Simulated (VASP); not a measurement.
# Ge4S (P4/mmm) in VASP: single point with PBE

Aim: the single point of Ge4S with PBE.

All numbers are computed with VASP 6.6.1; they aren't measurements. Logs are shortened: lines on timing, memory, paths and dates and some standing lists are left out, and cuts for length are marked.

## Step 1: The cell of the first run

Symmetry: P4/mmm, No. 123, tetragonal system. The conventional cell has a = 3.490 Å, b = 3.490 Å, c = 10.516 Å, α = 90.00°, β = 90.00°, γ = 90.00°. Ge (site symmetry 4/mmm) has 4 S at 2.47 Å and 2 Ge at 2.88 Å within 3.3 Å. Within 3.1 Å of Ge (site symmetry 4/mmm) lie 2 Ge at 2.38 Å. Ge (site symmetry 4mm) has 2 Ge at 2.38 to 2.88 Å within 3.1 Å. Within 3.3 Å of S (site symmetry 4/mmm) lie 4 Ge at 2.47 Å.

The cell was generated, and may not be a known phase.

## Step 2: Single point, PBE

INCAR

```
SYSTEM = Ge4S
PREC = Accurate
ENCUT = 500
EDIFF = 1E-6
ISMEAR = 0
SIGMA = 0.2
LREAL = .False.
LASPH = .True.
NELM = 120
ALGO = Normal
ISIF = 2
LWAVE = .False.
LCHARG = .True.
GGA = PE
LELF = .True.
LVHAR = .True.
NBANDS = 39
GGA_COMPAT = .False.
```

KPOINTS

```
regular mesh
0
Gamma
  4 4 2
  0 0 0
```

POSCAR

```
Ge4S
1.0
    3.4900888937      0.0000000000      0.0000000000
    0.0000000000      3.4900888937      0.0000000000
    0.0000000000      0.0000000000     10.5155470676
Ge S
4 1
Direct
    0.0000000000      0.0000000000      0.0000000000
    0.0000000000      0.0000000000      0.5000000000
    0.0000000000      0.0000000000      0.2736931739
    0.0000000000      0.0000000000      0.7263068261
    0.5000000000      0.5000000000      0.0000000000
```

Potentials or basis: VASP PAW PBE potentials, release 64 (Ge_d, S).

Launch:

```bash
> cat potpaw_PBE.64/Ge_d/POTCAR potpaw_PBE.64/S/POTCAR > POTCAR
> mpirun -np 1 vasp_std > vasp.out
```

OUTCAR:

```text
SYSTEM = Ge4S
   PREC = Accurate
   ENCUT = 500
   EDIFF = 1E-6
   ISMEAR = 0
   LREAL = .False.
   LASPH = .True.
   NELM = 120
   ISIF = 2
   GGA = PE

 ion  position               nearest neighbor table
   1  0.000  0.000  0.000-   5 2.47   5 2.47   5 2.47   5 2.47   3 2.88   4 2.88
   2  0.000  0.000  0.500-   3 2.38   4 2.38
   3  0.000  0.000  0.274-   2 2.38   1 2.88
   4  0.000  0.000  0.726-   2 2.38   1 2.88
   5  0.500  0.500  0.000-   1 2.47   1 2.47   1 2.47   1 2.47

  LATTYP: Found a simple tetragonal cell.
 ALAT       =     3.4900888937
 C/A-ratio  =     3.0129739923

  Lattice vectors:

 A1 = (   3.4900888937,   0.0000000000,   0.0000000000)
 A2 = (   0.0000000000,   3.4900888937,   0.0000000000)
 A3 = (   0.0000000000,   0.0000000000,  10.5155470676)

Analysis of symmetry for initial positions (statically):
=====================================================================
 Subroutine PRICEL returns:
 Original cell was already a primitive cell.

 Routine SETGRP: Setting up the symmetry group for a
 simple tetragonal supercell.

 Subroutine GETGRP returns: Found 16 space group operations
 (whereof 16 operations were pure point group operations)
 out of a pool of 16 trial point group operations.

The static configuration has the point symmetry D_4h.

Analysis of symmetry for dynamics (positions and initial velocities):
=====================================================================
 Subroutine PRICEL returns:
 Original cell was already a primitive cell.

 Routine SETGRP: Setting up the symmetry group for a
 simple tetragonal supercell.

 Subroutine GETGRP returns: Found 16 space group operations
 (whereof 16 operations were pure point group operations)
 out of a pool of 16 trial point group operations.

The dynamic configuration has the point symmetry D_4h.

 Subroutine INISYM returns: Found 16 space group operations
 (whereof 16 operations are pure point group operations),
 and found     1 'primitive' translations

----------------------------------------------------------------------------------------

                                     Primitive cell

  volume of cell :     128.0869

  direct lattice vectors                    reciprocal lattice vectors
     3.490088894  0.000000000  0.000000000     0.286525653  0.000000000  0.000000000
     0.000000000  3.490088894  0.000000000     0.000000000  0.286525653  0.000000000
     0.000000000  0.000000000 10.515547068     0.000000000  0.000000000  0.095097287

  length of vectors
     3.490088894  3.490088894 10.515547068     0.286525653  0.286525653  0.095097287

  position of ions in fractional coordinates (direct lattice)
     0.000000000  0.000000000  0.000000000
     0.000000000  0.000000000  0.500000000
     0.000000000  0.000000000  0.273693174
     0.000000000  0.000000000  0.726306826
     0.500000000  0.500000000  0.000000000

  ion indices of the primitive-cell ions
   primitive index   ion index
                 1           1
                 2           2
                 3           3
                 4           4
                 5           5

----------------------------------------------------------------------------------------

 KPOINTS: regular mesh

Automatic generation of k-mesh.
 Grid dimensions read from file:
 generate k-points for:    4    4    2

 Generating k-lattice:

  Cartesian coordinates                     Fractional coordinates (reciprocal lattice)
     0.071631413  0.000000000  0.000000000     0.250000000  0.000000000  0.000000000
     0.000000000  0.071631413  0.000000000     0.000000000  0.250000000  0.000000000
     0.000000000  0.000000000  0.047548644     0.000000000  0.000000000  0.500000000

  Length of vectors
     0.071631413  0.071631413  0.047548644

  Shift w.r.t. Gamma in fractional coordinates (k-lattice)
     0.000000000  0.000000000  0.000000000

 Subroutine IBZKPT returns following result:
 ===========================================

 Found     12 irreducible k-points:

 Following reciprocal coordinates:
            Coordinates               Weight
  0.000000  0.000000  0.000000      1.000000
  0.250000  0.000000  0.000000      4.000000
  0.500000  0.000000  0.000000      2.000000
  0.250000  0.250000  0.000000      4.000000
  0.500000  0.250000  0.000000      4.000000
  0.500000  0.500000  0.000000      1.000000
  0.000000  0.000000  0.500000      1.000000
  0.250000  0.000000  0.500000      4.000000
  0.500000  0.000000  0.500000      2.000000
  0.250000  0.250000  0.500000      4.000000
  0.500000  0.250000  0.500000      4.000000
  0.500000  0.500000  0.500000      1.000000
   k-points           NKPTS =     12   k-points in BZ     NKDIM =     12   number of bands    NBANDS=     39
   number of dos      NEDOS =    301   number of ions     NIONS =      5
   total plane-waves  NPLWV =  62720
   dimension x,y,z NGX =    28 NGY =   28 NGZ =   80
   dimension x,y,z NGXF=    56 NGYF=   56 NGZF=  160
   ions per type =               4   1
   NGX,Y,Z   is equivalent  to a cutoff of  13.34, 13.34, 12.65 a.u.
   NGXF,Y,Z  is equivalent  to a cutoff of  26.67, 26.67, 25.30 a.u.
 SYSTEM =  Ge4S
   PREC   = accura    normal or accurate (medium, high low for compatibility)
   ISTART =      0    job   : 0-new  1-cont  2-samecut
   ICHARG =      2    charge: 1-file 2-atom 10-const
   ISPIN  =      1    spin polarized calculation?
   LNONCOLLINEAR =      F non collinear calculations
   LSORBIT =      F    spin-orbit coupling
   LASPH  =      T    aspherical Exc in radial PAW
   ENCUT  =  500.0 eV  36.75 Ry    6.06 a.u.   6.36  6.36 19.17*2*pi/ulx,y,z
   NELM   =    120;   NELMIN=  2; NELMDL= -5     # of ELM steps
   EDIFF  = 0.1E-05   stopping-criterion for ELM
   LREAL  =      F    real-space projection
   EDIFFG = 0.1E-04   stopping-criterion for IOM
   NSW    =      0    number of steps for IOM
   IBRION =     -1    ionic relax: 0-MD 1-quasi-New 2-CG
   NFREE  =      0    steps in history (QN), initial steepest desc. (CG)
   ISIF   =      2    stress and relaxation
   ISYM   =      2    0-nonsym 1-usesym 2-fastsym
   POTIM  = 0.5000    time-step for ionic-motion
   TEBEG  =    0.0;   TEEND  =   0.0 temperature during run
   PSTRESS=    0.0 pullay stress
   NELECT =      62.0000    total number of electrons
   NUPDOWN=      -1.0000    fix difference up-down
   EMIN   =  10.00;   EMAX   =-10.00  energy-range for DOS
   EFERMI =   0.00;   METHOD = LEGACY
   ISMEAR =     0;   SIGMA  =   0.20  broadening in eV -4-tet -1-fermi 0-gaus
   EFERMI_NEDOS =   21; number of points for ismear=-14 and -15
   IALGO  =     38    algorithm
   IMIX   =      4    mixing-type and parameters
     AMIX     =   0.40;   BMIX     =  1.00
     AMIX_MAG =   1.60;   BMIX_MAG =  1.00
  volume/ion in A,a.u.               =      25.62       172.87
  Fermi-wavevector in a.u.,A,eV,Ry     =   1.285396  2.429047 22.480146  1.652244
  Thomas-Fermi vector in A             =   2.417533
   LORBIT       =      0    0 simple, 1 ext, 2 COOP (PROOUT), +10 PAW based schemes
   GGA     = PE    functional components
   LHFCALC =     F    Hartree Fock is set to
   AEXX    =    0.0000 exact exchange contribution
   IVDW    =     0    specifies the selected vdW correction
   LEPSILON=     F    determine dielectric tensor
   LRPA    =     F    only Hartree local field effects (RPA)
 non-spin polarized calculation
 Gauss-broadening in eV      SIGMA  =   0.20
  energy-cutoff  :      500.00
  volume of cell :      128.09
 maximum number of plane-waves:      3280
 NGX is ok and might be reduce to    28

 number of electron      61.9999978 magnetization

 Free energy of the ion-electron system (eV)
  ---------------------------------------------------
  ext. energy  EPLUGINS =         0.00000000
  ---------------------------------------------------
  free energy    TOTEN  =       -19.40081069 eV

  energy without entropy =      -19.34936494  energy(sigma->0) =      -19.37508781

 E-fermi :   3.5156     XC(G=0):  -9.3639

 val. band max:        3.3932287658   @ k =   0.5000   0.2500   0.0000
 cond. band min:       3.5350254881   @ k =   0.5000   0.0000   0.0000
 fundamental gap:      0.1417967223
 Fermi energy:         3.5156477020

 k-point     1 :       0.0000    0.0000    0.0000
  band No.  band energies     occupation
      1     -21.3133      2.00000
      2     -21.2474      2.00000
      3     -21.2474      2.00000
      4     -21.2467      2.00000
      5     -21.2441      2.00000
      6     -21.2304      2.00000
[... 31 lines left out ...]
     38       8.6514      0.00000
     39       9.2608      0.00000

 k-point     2 :       0.2500    0.0000    0.0000
  band No.  band energies     occupation
      1     -21.3085      2.00000
      2     -21.2513      2.00000
      3     -21.2508      2.00000
      4     -21.2470      2.00000
      5     -21.2386      2.00000
      6     -21.2259      2.00000
[... 31 lines left out ...]
     38       8.3305      0.00000
     39       9.2598      0.00000

 k-point     3 :       0.5000    0.0000    0.0000
  band No.  band energies     occupation
      1     -21.3045      2.00000
      2     -21.2575      2.00000
      3     -21.2552      2.00000
      4     -21.2466      2.00000
      5     -21.2333      2.00000
      6     -21.2183      2.00000
[... 31 lines left out ...]
     38       7.4718      0.00000
     39       9.6271      0.00000

 k-point     4 :       0.2500    0.2500    0.0000
  band No.  band energies     occupation
      1     -21.3040      2.00000
      2     -21.2607      2.00000
      3     -21.2509      2.00000
      4     -21.2506      2.00000
      5     -21.2288      2.00000
      6     -21.2232      2.00000
[... 31 lines left out ...]
     38       7.3560      0.00000
     39       9.8105      0.00000
[... 250 lines left out ...]
     38       9.7202      0.00000
     39      10.4169      0.00000

 k-point    11 :       0.5000    0.2500    0.5000
  band No.  band energies     occupation
      1     -21.2846      2.00000
      2     -21.2707      2.00000
      3     -21.2542      2.00000
      4     -21.2500      2.00000
      5     -21.2475      2.00000
      6     -21.2192      2.00000
[... 31 lines left out ...]
     38       9.2123      0.00000
     39       9.9312      0.00000

 k-point    12 :       0.5000    0.5000    0.5000
  band No.  band energies     occupation
      1     -21.2838      2.00000
      2     -21.2800      2.00000
      3     -21.2535      2.00000
      4     -21.2535      2.00000
      5     -21.2455      2.00000
      6     -21.2102      2.00000
[... 31 lines left out ...]
     38       8.2279      0.00000
     39       9.3660      0.00000

------------------------ aborting loop because EDIFF is reached ----------------------------------------

  FORCE on cell =-STRESS in cart. coord.  units (eV):
  Direction    XX          YY          ZZ          XY          YZ          ZX
  --------------------------------------------------------------------------------------
  -------------------------------------------------------------------------------------
  Total        0.0067121      0.0067121     -0.0006746      0.0000000      0.0000000      0.0000000
  in kB        0.0839584      0.0839584     -0.0084378      0.0000000      0.0000000      0.0000000
  external PRESSURE =       0.0531597 kB  Pullay stress =       0.0000000 kB

 VOLUME and BASIS-vectors are now :
 -----------------------------------------------------------------------------
  energy-cutoff  :      500.00
  volume of cell :      128.09
      direct lattice vectors                 reciprocal lattice vectors
     3.490088894  0.000000000  0.000000000     0.286525653  0.000000000  0.000000000
     0.000000000  3.490088894  0.000000000     0.000000000  0.286525653  0.000000000
     0.000000000  0.000000000 10.515547068     0.000000000  0.000000000  0.095097287

 POSITION                                       TOTAL-FORCE (eV/Angst)
 -----------------------------------------------------------------------------------
      0.00000      0.00000      0.00000         0.000000     -0.000000      0.000000
      0.00000      0.00000      5.25777         0.000000     -0.000000      0.000000
      0.00000      0.00000      2.87803         0.000000      0.000000      0.063012
      0.00000      0.00000      7.63751        -0.000000     -0.000000     -0.063012
      1.74504      1.74504      0.00000         0.000000     -0.000000      0.000000
 -----------------------------------------------------------------------------------
    total drift:                               -0.000000      0.000000     -0.000000

  FREE ENERGIE OF THE ION-ELECTRON SYSTEM (eV)
  ---------------------------------------------------
  free  energy   TOTEN  =       -19.4008106894 eV

  energy  without entropy=      -19.3493649397  energy(sigma->0) =      -19.37508781
```

Wall time 79 s (1 thread of Intel Xeon (Emerald Rapids), shared host); peak memory 0.24 GiB.

What came out:

```
Free energy            : -19.4008 eV
Pressure               : 0.0 GPa
Largest force          : 0.063 eV/Å
Band gap on the k mesh : zero (bands 31 and 32 overlap by 2.84 eV)
```

Forces on the atoms (eV/Å):
```
Ge   0.000  0.000  0.000
Ge   0.000  0.000  0.000
Ge   0.000  0.000  0.063
Ge   0.000  0.000 -0.063
S    0.000  0.000  0.000
```

Levels at points of the mesh, in eV from the Fermi level:
| k point | band 28 | band 29 | band 30 | band 31 | band 32 | band 33 | band 34 | band 35 |
| --- | --- | --- | --- | --- | --- | --- | --- | --- |
| (0.00, 0.00, 0.00) | -3.60 | -1.00 | 1.90 | 1.90 | 2.17 | 3.07 | 3.07 | 3.24 |
| (0.50, 0.00, 0.00) | -2.93 | -1.94 | -1.06 | 0.02 | 1.13 | 1.54 | 2.00 | 2.42 |
| (0.50, 0.50, 0.00) | -2.03 | -2.03 | -1.97 | -1.96 | -0.94 | -0.94 | 1.36 | 1.36 |
| (0.00, 0.00, 0.50) | -3.42 | -1.78 | 1.47 | 1.86 | 1.86 | 3.20 | 3.20 | 4.09 |
| (0.50, 0.00, 0.50) | -1.99 | -1.94 | -1.41 | -0.37 | 0.73 | 1.57 | 1.73 | 1.85 |
| (0.50, 0.50, 0.50) | -2.11 | -2.11 | -1.97 | -0.68 | -0.68 | -0.18 | 0.91 | 0.99 |

Caveat: the k points lie up to 0.45 Å⁻¹ apart, too coarse for converged energies and pressures of a metal.

The gap in the log of VASP goes by the Fermi energy; the results here count the filled bands.